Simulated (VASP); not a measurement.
# Sb2Se5 (F-43m) in VASP: single point with PBE

Aim: the single point of Sb2Se5 with PBE.

Everything below comes from runs of VASP 6.6.1. Logs are shortened: lines on timing, memory, paths and dates and some standing lists are left out, and cuts for length are marked.

### 1 The cell of the first run

Symmetry: F-43m, No. 216, cubic system. Conventional cell: a = 11.593 Å, b = 11.593 Å, c = 11.593 Å, α = 90.00°, β = 90.00°, γ = 90.00°. Within 3.4 Å of Sb (site symmetry -43m) lie 4 Se at 2.56 Å. Within 3.2 Å of Se (site symmetry -43m) lie 4 Se at 2.46 Å. Se (site symmetry 3m) has 1 Se at 2.46 Å and 1 Sb at 2.56 Å within 3.2 Å.

The cell was generated, and may not be a known phase.

### 2 Single point, PBE

Contents of INCAR:

```
PREC = Accurate
ENCUT = 500
EDIFF = 1E-6
ISMEAR = 0
SIGMA = 0.15
LREAL = F
LASPH = T
NELM = 120
ALGO = Normal
ISIF = 2
LWAVE = F
LCHARG = F
GGA = PE
NBANDS = 29
GGA_COMPAT = F
```

Contents of KPOINTS:

```
regular mesh
0
Gamma
  2 2 2
```

Contents of POSCAR:

```
Sb2Se5
1.0
    0.0000000000      5.7963126387      5.7963126387
    5.7963126387      0.0000000000      5.7963126387
    5.7963126387      5.7963126387      0.0000000000
Sb Se
2 5
Direct
    0.5000000000      0.5000000000      0.5000000000
    0.7500000000      0.7500000000      0.7500000000
    0.2500000000      0.2500000000      0.2500000000
    0.3723198626      0.3723198626      0.3723198626
    0.3723198626      0.3723198626      0.8830404121
    0.3723198626      0.8830404121      0.3723198626
    0.8830404121      0.3723198626      0.3723198626
```

Potentials or basis: VASP PAW PBE potentials, release 64 (Sb, Se).

Started as:

```sh
> cat potpaw_PBE.64/Sb/POTCAR potpaw_PBE.64/Se/POTCAR > POTCAR
> mpirun -np 1 vasp_std > vasp.out
```

OUTCAR:

```text
PREC = Accurate
   ENCUT = 500
   EDIFF = 1E-6
   ISMEAR = 0
   LREAL = F
   LASPH = T
   NELM = 120
   ISIF = 2
   GGA = PE

 ion  position               nearest neighbor table
   1  0.500  0.500  0.500-   5 2.56   6 2.56   7 2.56   4 2.56
   2  0.750  0.750  0.750-
   3  0.250  0.250  0.250-   4 2.46   5 2.46   6 2.46   7 2.46
   4  0.372  0.372  0.372-   3 2.46   1 2.56
   5  0.372  0.372  0.883-   3 2.46   1 2.56
   6  0.372  0.883  0.372-   3 2.46   1 2.56
   7  0.883  0.372  0.372-   3 2.46   1 2.56

  LATTYP: Found a face centered cubic cell.
 ALAT       =    11.5926252774

  Lattice vectors:

 A1 = (   0.0000000000,   5.7963126387,   5.7963126387)
 A2 = (   5.7963126387,   0.0000000000,   5.7963126387)
 A3 = (   5.7963126387,   5.7963126387,   0.0000000000)

Analysis of symmetry for initial positions (statically):
=====================================================================
 Subroutine PRICEL returns:
 Original cell was already a primitive cell.

 Routine SETGRP: Setting up the symmetry group for a
 face centered cubic supercell.

 Subroutine GETGRP returns: Found 24 space group operations
 (whereof 24 operations were pure point group operations)
 out of a pool of 48 trial point group operations.

The static configuration has the point symmetry T_d .

Analysis of symmetry for dynamics (positions and initial velocities):
=====================================================================
 Subroutine PRICEL returns:
 Original cell was already a primitive cell.

 Routine SETGRP: Setting up the symmetry group for a
 face centered cubic supercell.

 Subroutine GETGRP returns: Found 24 space group operations
 (whereof 24 operations were pure point group operations)
 out of a pool of 48 trial point group operations.

The dynamic configuration has the point symmetry T_d .

 Subroutine INISYM returns: Found 24 space group operations
 (whereof 24 operations are pure point group operations),
 and found     1 'primitive' translations

----------------------------------------------------------------------------------------

                                     Primitive cell

  volume of cell :     389.4802

  direct lattice vectors                    reciprocal lattice vectors
     0.000000000  5.796312639  5.796312639    -0.086261738  0.086261738  0.086261738
     5.796312639  0.000000000  5.796312639     0.086261738 -0.086261738  0.086261738
[... 76 lines left out ...]
   NSW    =      0    number of steps for IOM
   IBRION =     -1    ionic relax: 0-MD 1-quasi-New 2-CG
   NFREE  =      0    steps in history (QN), initial steepest desc. (CG)
   ISIF   =      2    stress and relaxation
   ISYM   =      2    0-nonsym 1-usesym 2-fastsym
   POTIM  = 0.5000    time-step for ionic-motion
   TEBEG  =    0.0;   TEEND  =   0.0 temperature during run
   PSTRESS=    0.0 pullay stress
   NELECT =      40.0000    total number of electrons
   NUPDOWN=      -1.0000    fix difference up-down
   EMIN   =  10.00;   EMAX   =-10.00  energy-range for DOS
   EFERMI =   0.00;   METHOD = LEGACY
   ISMEAR =     0;   SIGMA  =   0.15  broadening in eV -4-tet -1-fermi 0-gaus
   EFERMI_NEDOS =   21; number of points for ismear=-14 and -15
   IALGO  =     38    algorithm
   IMIX   =      4    mixing-type and parameters
     AMIX     =   0.40;   BMIX     =  1.00
     AMIX_MAG =   1.60;   BMIX_MAG =  1.00
  volume/ion in A,a.u.               =      55.64       375.48
  Fermi-wavevector in a.u.,A,eV,Ry     =   0.766655  1.448767  7.996949  0.587759
  Thomas-Fermi vector in A             =   1.867041
   LORBIT       =      0    0 simple, 1 ext, 2 COOP (PROOUT), +10 PAW based schemes
   GGA     = PE    functional components
   LHFCALC =     F    Hartree Fock is set to
   AEXX    =    0.0000 exact exchange contribution
   IVDW    =     0    specifies the selected vdW correction
   LEPSILON=     F    determine dielectric tensor
   LRPA    =     F    only Hartree local field effects (RPA)
 non-spin polarized calculation
 Gauss-broadening in eV      SIGMA  =   0.15
  energy-cutoff  :      500.00
  volume of cell :      389.48
 maximum number of plane-waves:      9922
 NGX is ok and might be reduce to    60

 number of electron      39.9999999 magnetization

 Free energy of the ion-electron system (eV)
  ---------------------------------------------------
  ext. energy  EPLUGINS =         0.00000000
  ---------------------------------------------------
  free energy    TOTEN  =       -19.74850048 eV

  energy without entropy =      -19.55131374  energy(sigma->0) =      -19.64990711

 E-fermi :  -1.0236     XC(G=0):  -5.9244

 val. band max:       -1.0407044664   @ k =   0.5000   0.5000   0.0000
 cond. band min:      -0.9819540669   @ k =   0.5000   0.5000   0.0000
 fundamental gap:      0.0587503995
 Fermi energy:        -1.0236242809

 k-point     1 :       0.0000    0.0000    0.0000
  band No.  band energies     occupation
      1     -16.1078      2.00000
      2     -13.1026      2.00000
      3     -13.1026      2.00000
      4     -13.1026      2.00000
      5     -13.0816      2.00000
      6      -9.3230      2.00000
[... 85 lines left out ...]
     28       3.2095      0.00000
     29       4.7131      0.00000

------------------------ aborting loop because EDIFF is reached ----------------------------------------

  FORCE on cell =-STRESS in cart. coord.  units (eV):
  Direction    XX          YY          ZZ          XY          YZ          ZX
  --------------------------------------------------------------------------------------
  -------------------------------------------------------------------------------------
  Total        1.5529724      1.5529724      1.5529724      0.0000000      0.0000000      0.0000000
  in kB        6.3883531      6.3883531      6.3883531      0.0000000      0.0000000      0.0000000
  external PRESSURE =       6.3883531 kB  Pullay stress =       0.0000000 kB

 VOLUME and BASIS-vectors are now :
 -----------------------------------------------------------------------------
  energy-cutoff  :      500.00
  volume of cell :      389.48
      direct lattice vectors                 reciprocal lattice vectors
     0.000000000  5.796312639  5.796312639    -0.086261738  0.086261738  0.086261738
     5.796312639  0.000000000  5.796312639     0.086261738 -0.086261738  0.086261738
     5.796312639  5.796312639  0.000000000     0.086261738  0.086261738 -0.086261738

 POSITION                                       TOTAL-FORCE (eV/Angst)
 -----------------------------------------------------------------------------------
      5.79631      5.79631      5.79631         0.000000      0.000000      0.000000
      8.69447      8.69447      8.69447         0.000000      0.000000      0.000000
      2.89816      2.89816      2.89816         0.000000      0.000000      0.000000
      4.31616      4.31616      4.31616         0.006376      0.006376      0.006376
      7.27646      7.27646      4.31616        -0.006376     -0.006376      0.006376
      7.27646      4.31616      7.27646        -0.006376      0.006376     -0.006376
      4.31616      7.27646      7.27646         0.006376     -0.006376     -0.006376
 -----------------------------------------------------------------------------------
    total drift:                                0.000001      0.000001      0.000001

  FREE ENERGIE OF THE ION-ELECTRON SYSTEM (eV)
  ---------------------------------------------------
  free  energy   TOTEN  =       -19.7485004765 eV

  energy  without entropy=      -19.5513137371  energy(sigma->0) =      -19.64990711
```

OSZICAR:

```text
N       E                     dE             d eps       ncg     rms          rms(c)
DAV:   1     0.254135099243E+03    0.25414E+03   -0.13380E+04   174   0.101E+03
DAV:   2     0.132228169695E+02   -0.24091E+03   -0.23356E+03   242   0.180E+02
DAV:   3    -0.210004715180E+02   -0.34223E+02   -0.33793E+02   220   0.725E+01
DAV:   4    -0.218749528321E+02   -0.87448E+00   -0.86643E+00   199   0.134E+01
DAV:   5    -0.218926516517E+02   -0.17699E-01   -0.17665E-01   215   0.196E+00    0.107E+01
DAV:   6    -0.218399016387E+02    0.52750E-01   -0.41738E+01   184   0.630E+00    0.872E+00
DAV:   7    -0.200898363190E+02    0.17501E+01   -0.14542E+01   184   0.561E+00    0.523E+00
DAV:   8    -0.197513892558E+02    0.33845E+00   -0.16406E+00   199   0.247E+00    0.120E+00
DAV:   9    -0.197489641745E+02    0.24251E-02   -0.41415E-02   194   0.850E-01    0.388E-01
DAV:  10    -0.197483111200E+02    0.65305E-03   -0.74328E-03   194   0.311E-01    0.151E-01
DAV:  11    -0.197484225650E+02   -0.11145E-03   -0.86193E-04   207   0.136E-01    0.644E-02
DAV:  12    -0.197485067098E+02   -0.84145E-04   -0.26740E-04   207   0.729E-02    0.379E-02
DAV:  13    -0.197484934512E+02    0.13259E-04   -0.10849E-04   199   0.368E-02    0.151E-02
DAV:  14    -0.197485010511E+02   -0.75999E-05   -0.18119E-05   189   0.164E-02    0.675E-03
DAV:  15    -0.197485004765E+02    0.57462E-06   -0.29603E-06   156   0.535E-03
   1 F= -.19748500E+02 E0= -.19649907E+02  d E =-.197187E+00
```

stdout:

```text
POSCAR found type information on POSCAR SbSe
 POSCAR found :  2 types and       7 ions
 scaLAPACK will be used
 LDA part: xc-table for (Slater+PW92), standard interpolation
 POSCAR, INCAR and KPOINTS ok, starting setup
 FFT: planning ... GRIDC
 FFT: planning ... GRID_SOFT
 FFT: planning ... GRID
 WAVECAR not read
 entering main loop
```

Wall time 64 s (1 thread of Intel Xeon 8481C, shared host); peak memory 0.49 GiB.

Results:

```
Free energy            : -19.7485 eV
Pressure               : 0.6 GPa
Largest force          : 0.011 eV/Å
Band gap on the k mesh : zero (bands 20 and 21 overlap by 0.35 eV)
```

Forces in eV/Å, atoms in the order of the input:
```
Sb   0.000  0.000  0.000
Sb   0.000  0.000  0.000
Se   0.000  0.000  0.000
Se   0.006  0.006  0.006
Se  -0.006 -0.006  0.006
Se  -0.006  0.006 -0.006
Se   0.006 -0.006 -0.006
```

Caveat: the k points lie up to 0.47 Å⁻¹ apart; semilocal functionals underestimate gaps, and a narrow one can read as zero; spin-orbit coupling is left out, which moves the levels of the heavy elements.

The gap in the log of VASP goes by the Fermi energy; the results here count the filled bands.